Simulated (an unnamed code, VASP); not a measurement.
## CuSi16 in VASP and in the unnamed code

```
CELL_PARAMETERS angstrom
0.00000 5.43000 5.43000
5.43000 0.00000 5.43000
5.43000 5.43000 0.00000
ATOMIC_POSITIONS crystal
Si 0.00128 0.00126 0.00076
Si 0.12332 0.12346 0.12649
Si 0.00140 0.00138 0.49638
Si 0.12618 0.12614 0.62380
Si 0.00282 0.49237 0.00243
Si 0.12625 0.62375 0.12527
Si 0.00029 0.50049 0.49964
Si 0.12627 0.62381 0.62472
Si 0.49216 0.00287 0.00250
Si 0.62374 0.12621 0.12528
Si 0.50053 0.00024 0.49965
Si 0.62380 0.12623 0.62475
Si 0.50056 0.50052 0.99909
Si 0.62440 0.62444 0.12562
Si 0.50057 0.50054 0.49991
Si 0.62568 0.62563 0.62441
Cu 0.86950 0.87000 0.87987
```

Alike in both runs: functional PBE; dispersion D3(BJ); k mesh 2 × 2 × 2; occupations fermi-dirac, width 0.02 eV; collinear spin.

The unnamed code relaxed the structure, and its values are those at the end. VASP's run is a single point on that final structure, the one shown.

|  | VASP | unnamed code |
| --- | --- | --- |
| version | VASP 6.6.1 | unnamed code |
| potentials or method | VASP PAW PBE potentials, release 64 (Si, Cu) | scalar-relativistic, plane waves, PAW |
| plane-wave cutoff (eV) | 520 | 420 |
| valence electrons in the cell | 75 | 83 |

The unnamed code gave:

- rms of the force components (eV/Å): 0.014
- net moment per atom (μB): 0.00

Problem. Estimate VASP's values.

Solution. rms of the force components (eV/Å): 0.015; net moment per atom (μB): 0.00.

VASP's potentials hold 75 valence electrons a cell and the unnamed code's 83, so a difference there can come from the potentials and not from the codes. The unnamed code's warnings: seeded moment not kept.

The k mesh is coarse, so the values compare programs but aren't converged.

Cost of the runs:

|  | VASP | unnamed code |
| --- | --- | --- |
| wall time | not given | 75 s |
| run on | 1 core | 2 threads |
| processor | Intel Xeon Platinum 8259CL (Skylake/Cascade Lake) | Arm Neoverse N1 |
| launch command | `mpirun -np 1 vasp_std > vasp.out` | `dft run input.yaml --threads 2 --pin off --max-ram 5120MiB --backend cpu --events-out ev --progress --plain --runs-dir out` |

Each run was timed once on a host shared with other jobs, which can slow it. The unnamed code's time covers its whole relaxation, of 3 steps. The unnamed code was a development build.
